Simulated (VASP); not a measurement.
# Si4Ru (Cmmm) in VASP: single point with PBE

Aim: the single point of Si4Ru with PBE.

Program: VASP 6.6.1. These are calculated values, not measurements. Logs are shortened: lines on timing, memory, paths and dates and some standing lists are left out, and cuts for length are marked.

**1. The cell of the first run**

Symmetry: Cmmm, No. 65, orthorhombic system. Conventional cell: a = 7.474 Å, b = 7.549 Å, c = 2.771 Å, α = 90.00°, β = 90.00°, γ = 90.00°. Within 3.2 Å of Si (site symmetry m2m) lie 1 Ru at 2.40 Å and 7 Si at 2.63 to 2.77 Å. Si (site symmetry 2mm) has 2 Ru at 2.42 Å and 6 Si at 2.63 to 2.77 Å within 3.2 Å. Within 3.2 Å of Ru (site symmetry mmm) lie 6 Si at 2.40 to 2.42 Å and 2 Ru at 2.77 Å.

**2. Single point, PBE**

Contents of INCAR:

```
PREC = Accurate
ENCUT = 500
EDIFF = 1E-6
ISMEAR = 0
SIGMA = 0.2
LREAL = F
LASPH = T
NELM = 120
ALGO = Normal
ISIF = 2
LWAVE = F
LCHARG = T
GGA = PE
LELF = T
LVHAR = T
NBANDS = 41
GGA_COMPAT = F
```

Contents of KPOINTS:

```
regular mesh
0
Gamma
  4 4 4
```

Contents of POSCAR:

```
Si4Ru
1.0
    3.7368787280     -3.7744908206      0.0000000000
    3.7368787280      3.7744908206      0.0000000000
    0.0000000000      0.0000000000      5.5422153014
Si Ru
8 2
Direct
    0.6824448810      0.3175551190      0.0000000000
    0.6824448810      0.3175551190      0.5000000000
    0.2646780950      0.2646780950      0.2500000000
    0.2646780950      0.2646780950      0.7500000000
    0.7353219050      0.7353219050      0.2500000000
    0.7353219050      0.7353219050      0.7500000000
    0.3175551190      0.6824448810      0.5000000000
    0.3175551190      0.6824448810      1.0000000000
    0.0000000000      0.0000000000      0.5000000000
    0.0000000000      0.0000000000      1.0000000000
```

Potentials or basis: VASP PAW PBE potentials, release 64 (Si, Ru_pv).

Command:

```sh
> cat potpaw_PBE.64/Si/POTCAR potpaw_PBE.64/Ru_pv/POTCAR > POTCAR
> mpirun -np 1 vasp_std > vasp.out
```

OUTCAR:

```text
PREC = Accurate
   ENCUT = 500
   EDIFF = 1E-6
   ISMEAR = 0
   LREAL = F
   LASPH = T
   NELM = 120
   ISIF = 2
   GGA = PE

 ion  position               nearest neighbor table
   1  0.682  0.318  0.000-  10 2.40   4 2.63   5 2.63   6 2.63   3 2.63   8 2.75   2 2.77   2 2.77

   2  0.682  0.318  0.500-   9 2.40   4 2.63   5 2.63   6 2.63   3 2.63   7 2.75   1 2.77   1 2.77

   3  0.265  0.265  0.250-   9 2.42  10 2.42   7 2.63   8 2.63   1 2.63   2 2.63   4 2.77   4 2.77

   4  0.265  0.265  0.750-   9 2.42  10 2.42   7 2.63   8 2.63   1 2.63   2 2.63   3 2.77   3 2.77

   5  0.735  0.735  0.250-   9 2.42  10 2.42   7 2.63   8 2.63   1 2.63   2 2.63   6 2.77   6 2.77

   6  0.735  0.735  0.750-   9 2.42  10 2.42   7 2.63   8 2.63   1 2.63   2 2.63   5 2.77   5 2.77

   7  0.318  0.682  0.500-   9 2.40   4 2.63   5 2.63   6 2.63   3 2.63   2 2.75   8 2.77   8 2.77

   8  0.318  0.682  0.000-  10 2.40   4 2.63   5 2.63   6 2.63   3 2.63   1 2.75   7 2.77   7 2.77

   9  0.000  0.000  0.500-   2 2.40   7 2.40   4 2.42   5 2.42   6 2.42   3 2.42  10 2.77  10 2.77

  10  0.000  0.000  0.000-   1 2.40   8 2.40   4 2.42   5 2.42   6 2.42   3 2.42   9 2.77   9 2.77

  LATTYP: Found a base centered orthorhombic cell.
 ALAT       =     7.4737574560
 B/A-ratio  =     1.0100651092
 C/A-ratio  =     0.7415567516

  Lattice vectors:

 A1 = (   3.7368787280,  -3.7744908206,   0.0000000000)
 A2 = (   3.7368787280,   3.7744908206,   0.0000000000)
 A3 = (   0.0000000000,   0.0000000000,   5.5422153014)

Analysis of symmetry for initial positions (statically):
=====================================================================
 Subroutine PRICEL returns following result:

  LATTYP: Found a base centered orthorhombic cell.
 ALAT       =     7.4737574560
 B/A-ratio  =     1.0100651092
 C/A-ratio  =     0.3707783758

  Lattice vectors:

 A1 = (   3.7368787280,  -3.7744908206,   0.0000000000)
 A2 = (   3.7368787280,   3.7744908206,   0.0000000000)
 A3 = (   0.0000000000,   0.0000000000,   2.7711076507)

   2 primitive cells build up your supercell.

 Routine SETGRP: Setting up the symmetry group for a
 base centered orthorhombic supercell.

 Subroutine GETGRP returns: Found  8 space group operations
 (whereof  8 operations were pure point group operations)
 out of a pool of  8 trial point group operations.

The static configuration has the point symmetry D_2h.

Analysis of symmetry for dynamics (positions and initial velocities):
=====================================================================
 Subroutine PRICEL returns following result:

  LATTYP: Found a base centered orthorhombic cell.
 ALAT       =     7.4737574560
 B/A-ratio  =     1.0100651092
 C/A-ratio  =     0.3707783758

  Lattice vectors:

 A1 = (   3.7368787280,  -3.7744908206,   0.0000000000)
 A2 = (   3.7368787280,   3.7744908206,   0.0000000000)
 A3 = (   0.0000000000,   0.0000000000,   2.7711076507)

   2 primitive cells build up your supercell.

 Routine SETGRP: Setting up the symmetry group for a
 base centered orthorhombic supercell.

 Subroutine GETGRP returns: Found  8 space group operations
 (whereof  8 operations were pure point group operations)
 out of a pool of  8 trial point group operations.

The dynamic configuration has the point symmetry D_2h.

 Subroutine INISYM returns: Found  8 space group operations
 (whereof  8 operations are pure point group operations),
 and found     2 'primitive' translations

----------------------------------------------------------------------------------------

                                     Primitive cell

  volume of cell :      78.1719

  direct lattice vectors                    reciprocal lattice vectors
     3.736878728 -3.774490821  0.000000000     0.133801506 -0.132468199  0.000000000
     3.736878728  3.774490821  0.000000000     0.133801506  0.132468199  0.000000000
     0.000000000  0.000000000  2.771107651     0.000000000  0.000000000  0.360866529

  length of vectors
     5.311406931  5.311406931  2.771107651     0.188283474  0.188283474  0.360866529

  position of ions in fractional coordinates (direct lattice)
     0.682444881  0.317555119  0.000000000
     0.264678095  0.264678095  0.500000000
     0.735321905  0.735321905  0.500000000
     0.317555119  0.682444881  0.000000000
     0.000000000  0.000000000  0.000000000

  ion indices of the primitive-cell ions
   primitive index   ion index
                 1           1
                 2           3
                 3           5
                 4           8
                 5          10

----------------------------------------------------------------------------------------

 KPOINTS: regular mesh

Automatic generation of k-mesh.
 Grid dimensions read from file:
 generate k-points for:    4    4    4

 Generating k-lattice:

  Cartesian coordinates                     Fractional coordinates (reciprocal lattice)
     0.033450376 -0.033117050  0.000000000     0.250000000  0.000000000  0.000000000
     0.033450376  0.033117050  0.000000000     0.000000000  0.250000000  0.000000000
     0.000000000  0.000000000  0.045108316     0.000000000  0.000000000  0.250000000

  Length of vectors
     0.047070868  0.047070868  0.045108316

  Shift w.r.t. Gamma in fractional coordinates (k-lattice)
     0.000000000  0.000000000  0.000000000

 Subroutine IBZKPT returns following result:
 ===========================================

 Found     21 irreducible k-points:

 Following reciprocal coordinates:
            Coordinates               Weight
  0.000000  0.000000  0.000000      1.000000
  0.250000 -0.000000  0.000000      4.000000
  0.500000 -0.000000  0.000000      2.000000
  0.250000  0.250000  0.000000      2.000000
  0.500000  0.250000  0.000000      4.000000
 -0.250000  0.250000  0.000000      2.000000
[... 13 lines left out ...]
 -0.250000  0.250000  0.500000      2.000000
  0.500000  0.500000  0.500000      1.000000
   k-points           NKPTS =     21   k-points in BZ     NKDIM =     21   number of bands    NBANDS=     41
   number of dos      NEDOS =    301   number of ions     NIONS =     10
   total plane-waves  NPLWV =  64000
   dimension x,y,z NGX =    40 NGY =   40 NGZ =   40
   dimension x,y,z NGXF=    80 NGYF=   80 NGZF=   80
   ions per type =               8   2
   NGX,Y,Z   is equivalent  to a cutoff of  12.52, 12.52, 12.00 a.u.
   NGXF,Y,Z  is equivalent  to a cutoff of  25.04, 25.04, 24.00 a.u.
 SYSTEM =  unknown system
   PREC   = accura    normal or accurate (medium, high low for compatibility)
   ISTART =      0    job   : 0-new  1-cont  2-samecut
   ICHARG =      2    charge: 1-file 2-atom 10-const
   ISPIN  =      1    spin polarized calculation?
   LNONCOLLINEAR =      F non collinear calculations
   LSORBIT =      F    spin-orbit coupling
   LASPH  =      T    aspherical Exc in radial PAW
   ENCUT  =  500.0 eV  36.75 Ry    6.06 a.u.   9.68  9.68 10.10*2*pi/ulx,y,z
   NELM   =    120;   NELMIN=  2; NELMDL= -5     # of ELM steps
   EDIFF  = 0.1E-05   stopping-criterion for ELM
   LREAL  =      F    real-space projection
   EDIFFG = 0.1E-04   stopping-criterion for IOM
   NSW    =      0    number of steps for IOM
   IBRION =     -1    ionic relax: 0-MD 1-quasi-New 2-CG
   NFREE  =      0    steps in history (QN), initial steepest desc. (CG)
   ISIF   =      2    stress and relaxation
   ISYM   =      2    0-nonsym 1-usesym 2-fastsym
   POTIM  = 0.5000    time-step for ionic-motion
   TEBEG  =    0.0;   TEEND  =   0.0 temperature during run
   PSTRESS=    0.0 pullay stress
   NELECT =      60.0000    total number of electrons
   NUPDOWN=      -1.0000    fix difference up-down
   EMIN   =  10.00;   EMAX   =-10.00  energy-range for DOS
   EFERMI =   0.00;   METHOD = LEGACY
   ISMEAR =     0;   SIGMA  =   0.20  broadening in eV -4-tet -1-fermi 0-gaus
   EFERMI_NEDOS =   21; number of points for ismear=-14 and -15
   IALGO  =     38    algorithm
   IMIX   =      4    mixing-type and parameters
     AMIX     =   0.40;   BMIX     =  1.00
     AMIX_MAG =   1.60;   BMIX_MAG =  1.00
  volume/ion in A,a.u.               =      15.63       105.51
  Fermi-wavevector in a.u.,A,eV,Ry     =   1.189684  2.248177 19.256982  1.415348
  Thomas-Fermi vector in A             =   2.325786
   LORBIT       =      0    0 simple, 1 ext, 2 COOP (PROOUT), +10 PAW based schemes
   GGA     = PE    functional components
   LHFCALC =     F    Hartree Fock is set to
   AEXX    =    0.0000 exact exchange contribution
   IVDW    =     0    specifies the selected vdW correction
   LEPSILON=     F    determine dielectric tensor
   LRPA    =     F    only Hartree local field effects (RPA)
 non-spin polarized calculation
 Gauss-broadening in eV      SIGMA  =   0.20
  energy-cutoff  :      500.00
  volume of cell :      156.34
 maximum number of plane-waves:      4036
 NGX is ok and might be reduce to    40

 number of electron      59.9999987 magnetization

 Free energy of the ion-electron system (eV)
  ---------------------------------------------------
  ext. energy  EPLUGINS =         0.00000000
  ---------------------------------------------------
  free energy    TOTEN  =       -60.80649460 eV

  energy without entropy =      -60.68260563  energy(sigma->0) =      -60.74455012

 E-fermi :   8.9450     XC(G=0): -11.1865

 val. band max:        8.9396635810   @ k =   0.5000  -0.0000   0.5000
 cond. band min:       8.9700345503   @ k =   0.2500  -0.0000   0.5000
 fundamental gap:      0.0303709693
 Fermi energy:         8.9449546313

 k-point     1 :       0.0000    0.0000    0.0000
  band No.  band energies     occupation
      1     -33.4061      2.00000
      2     -33.3142      2.00000
      3     -33.2617      2.00000
      4     -33.2401      2.00000
      5     -33.1963      2.00000
      6     -32.9802      2.00000
[... 33 lines left out ...]
     40      13.2493      0.00000
     41      14.0217      0.00000

 k-point     2 :       0.2500   -0.0000    0.0000
  band No.  band energies     occupation
      1     -33.4061      2.00000
      2     -33.3142      2.00000
      3     -33.2617      2.00000
      4     -33.2401      2.00000
      5     -33.1963      2.00000
      6     -32.9802      2.00000
[... 33 lines left out ...]
     40      13.2746      0.00000
     41      13.2929      0.00000

 k-point     3 :       0.5000   -0.0000    0.0000
  band No.  band energies     occupation
      1     -33.4061      2.00000
      2     -33.3142      2.00000
      3     -33.2618      2.00000
      4     -33.2401      2.00000
      5     -33.1963      2.00000
      6     -32.9802      2.00000
[... 33 lines left out ...]
     40      13.7342      0.00000
     41      13.8968      0.00000

 k-point     4 :       0.2500    0.2500    0.0000
  band No.  band energies     occupation
      1     -33.4061      2.00000
      2     -33.3142      2.00000
      3     -33.2618      2.00000
      4     -33.2401      2.00000
      5     -33.1963      2.00000
      6     -32.9802      2.00000
[... 693 lines left out ...]
     40      13.0493      0.00000
     41      13.4603      0.00000

 k-point    20 :      -0.2500    0.2500    0.5000
  band No.  band energies     occupation
      1     -33.2881      2.00000
      2     -33.2881      2.00000
      3     -33.2183      2.00000
      4     -33.2183      2.00000
      5     -33.1959      2.00000
      6     -33.1959      2.00000
[... 33 lines left out ...]
     40      13.6776      0.00000
     41      13.8795      0.00000

 k-point    21 :       0.5000    0.5000    0.5000
  band No.  band energies     occupation
      1     -33.2881      2.00000
      2     -33.2881      2.00000
      3     -33.2184      2.00000
      4     -33.2184      2.00000
      5     -33.1959      2.00000
      6     -33.1959      2.00000
[... 33 lines left out ...]
     40      12.0479      0.00000
     41      12.2264      0.00000

------------------------ aborting loop because EDIFF is reached ----------------------------------------

  FORCE on cell =-STRESS in cart. coord.  units (eV):
  Direction    XX          YY          ZZ          XY          YZ          ZX
  --------------------------------------------------------------------------------------
  -------------------------------------------------------------------------------------
  Total       -0.7322117      0.2677764      0.1274574     -0.0000000      0.0000000      0.0000000
  in kB       -7.5035451      2.7441135      1.3061556     -0.0000000      0.0000000      0.0000000
  external PRESSURE =      -1.1510920 kB  Pullay stress =       0.0000000 kB

 VOLUME and BASIS-vectors are now :
 -----------------------------------------------------------------------------
  energy-cutoff  :      500.00
  volume of cell :      156.34
      direct lattice vectors                 reciprocal lattice vectors
     3.736878728 -3.774490821  0.000000000     0.133801506 -0.132468199  0.000000000
     3.736878728  3.774490821  0.000000000     0.133801506  0.132468199  0.000000000
     0.000000000  0.000000000  5.542215301     0.000000000  0.000000000  0.180433265

 POSITION                                       TOTAL-FORCE (eV/Angst)
 -----------------------------------------------------------------------------------
      3.73688     -1.37727      0.00000         0.000000      0.153935      0.000000
      3.73688     -1.37727      2.77111         0.000000      0.153935      0.000000
      1.97814      0.00000      1.38555         0.165969      0.000000     -0.000000
      1.97814      0.00000      4.15666         0.165969      0.000000      0.000000
      5.49562      0.00000      1.38555        -0.165969      0.000000     -0.000000
      5.49562      0.00000      4.15666        -0.165969      0.000000      0.000000
      3.73688      1.37727      2.77111         0.000000     -0.153935      0.000000
      3.73688      1.37727      0.00000         0.000000     -0.153935      0.000000
      0.00000      0.00000      2.77111        -0.000000      0.000000      0.000000
      0.00000      0.00000      0.00000        -0.000000      0.000000      0.000000
 -----------------------------------------------------------------------------------
    total drift:                               -0.000000      0.000000      0.000000

  FREE ENERGIE OF THE ION-ELECTRON SYSTEM (eV)
  ---------------------------------------------------
  free  energy   TOTEN  =       -60.8064946036 eV

  energy  without entropy=      -60.6826056286  energy(sigma->0) =      -60.74455012
```

Wall time 1.7 min (1 thread of Intel Xeon 8481C, shared host); peak memory 0.29 GiB.

What came out:

| Item | Value |
| --- | --- |
| Free energy | -60.8065 eV |
| Pressure | -0.1 GPa |
| Largest force | 0.166 eV/Å |
| Band gap on the k mesh | zero (bands 30 and 31 overlap by 1.10 eV) |

Forces on the atoms (eV/Å):
```
Si   0.000  0.154  0.000
Si   0.000  0.154  0.000
Si   0.166  0.000  0.000
Si   0.166  0.000  0.000
Si  -0.166  0.000  0.000
Si  -0.166  0.000  0.000
Si   0.000 -0.154  0.000
Si   0.000 -0.154  0.000
Ru   0.000  0.000  0.000
Ru   0.000  0.000  0.000
```

Levels at points of the mesh, in eV from the Fermi level:
```tsv
k point	band 26	band 27	band 28	band 29	band 30	band 31	band 32	band 33	band 34	band 35
(0.00, 0.00, 0.00)	-1.80	-1.80	-0.95	-0.85	-0.47	-0.05	1.47	1.50	1.50	2.51
(0.50, 0.00, 0.00)	-1.42	-0.97	-0.68	-0.59	-0.07	0.15	0.26	1.03	2.23	2.67
(0.50, 0.50, 0.00)	-1.36	-0.98	-0.85	-0.09	0.59	1.40	1.77	2.41	2.62	2.72
(0.00, 0.00, 0.50)	-1.28	-0.23	-0.23	0.06	0.06	0.17	0.17	1.54	1.54	2.49
(0.50, 0.00, 0.50)	-1.50	-1.49	-1.49	-1.03	-1.03	-0.01	-0.01	1.13	1.13	2.40
(0.50, 0.50, 0.50)	-1.58	-0.35	-0.35	0.76	0.76	0.85	0.85	2.38	2.38	2.53
```

The gap in the log of VASP goes by the Fermi energy; the results here count the filled bands.